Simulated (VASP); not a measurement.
Input of a VASP 6.6.1 run:

INCAR

```
PREC = Accurate
ENCUT = 600
EDIFF = 1E-6
ISMEAR = 0
SIGMA = 0.1
LREAL = False
LASPH = True
NELM = 60
ALGO = Normal
ISIF = 3
LWAVE = False
LCHARG = False
GGA = PS
IBRION = 2
NSW = 80
EDIFFG = -0.05
```

KPOINTS

```
regular mesh
0
Gamma
  10 10 10
```

Contents of POSCAR:

```
Cr
1.0
   -1.4588660065      1.4588660065      1.4588660065
    1.4588660065     -1.4588660065      1.4588660065
    1.4588660065      1.4588660065     -1.4588660065
Cr
1
Direct
    0.0000000000      0.0000000000      0.0000000000
```

Potentials or basis: VASP PAW PBE potentials, release 64 (Cr_pv).

Launch:

```console
$ cat potpaw_PBE.64/Cr_pv/POTCAR > POTCAR
$ mpirun -np 1 vasp_std > vasp.out
```

Question: Predict the band gap on the k mesh.

Answer: Zero (band 6 reaches 13.90 eV, above the bottom of band 7 at 10.36 eV).

Question: Estimate the relaxed volume.

Answer: 11.15 Å³/atom.

Question: Predict the relaxed cell.

Answer: a = 2.438 Å, b = 2.438 Å, c = 2.438 Å, α = 109.47°, β = 109.47°, γ = 109.47°.

Step by step:
```csv
step,energy change (eV),largest force (eV/Å),pressure (GPa),volume (Å³)
1,0.0000,0.0000,-24.26,12.42
2,0.2410,0.0000,71.72,9.34
3,-0.1067,0.0000,-1.64,11.21
4,-0.1070,0.0000,-0.41,11.15
```

Caveat: the PAW data sets were made with another functional, which shifts forces and pressure a little; the run has no spin polarisation. Spin polarisation is off, so any magnetic state and its effect on volume and gap are missing.

Run time: the PBEsol cell relaxation behind this took 8.2 s (wall time) on one MPI rank of Intel Xeon 6975P-C (Granite Rapids). The host was shared with other jobs.
